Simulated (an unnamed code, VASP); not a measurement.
**Os3Au in VASP and in the unnamed code**

```xyz
4
Lattice="-2.5953 2.5953 2.5953 2.5953 -2.5953 2.5953 2.5953 2.5953 -2.5953" Properties=species:S:1:pos:R:3 pbc="T T T"
Os    2.5953    0.0000    0.0000
Os    0.0000    2.5953    0.0000
Os    0.0000    0.0000    2.5953
Au    0.0000    0.0000    0.0000
```

Change from the starting cell: species swapped into the Sb3Au type (Im-3m, No. 229).

Alike in both runs: functional PBE; k mesh 5 × 5 × 5; occupations gaussian, width 0.2 eV; no spin polarisation.

The unnamed code relaxed the structure, and its values are those at the end. VASP's run is a single point on that final structure, the one shown.

```csv
,VASP,unnamed code
version,VASP 6.6.1,unnamed code
potentials or method,"VASP PAW PBE potentials, release 64 (Os, Au)","scalar-relativistic, plane waves, PAW"
plane-wave cutoff (eV),600,420
valence electrons in the cell,35,67
```

The unnamed code gave:

| Quantity | Value |
| --- | --- |
| gap on the k mesh at the Fermi level (eV) | none |
| pressure (GPa) | -0.2 |

Q: Estimate VASP's values.

A: gap on the k mesh at the Fermi level (eV): none; pressure (GPa): -0.6.

A gap of «none» marks a metal or a gap that the smearing closes. VASP's potentials hold 35 valence electrons a cell and the unnamed code's 67, so a difference there can come from the potentials and not from the codes.

Spin-orbit coupling is off throughout.

How long it took:

- unnamed code: 8 s of wall time on 1 thread of an Arm Neoverse V2, started by `dft run input.yaml --threads 1 --pin off --max-ram 2560MiB --backend cpu --events-out ev --progress --plain --runs-dir out`.

Each time is that of a single run on a host shared with other jobs, which can slow it. The unnamed code's time covers its whole relaxation, of 5 steps. The unnamed code was a development build. These times show the scale of the cost.
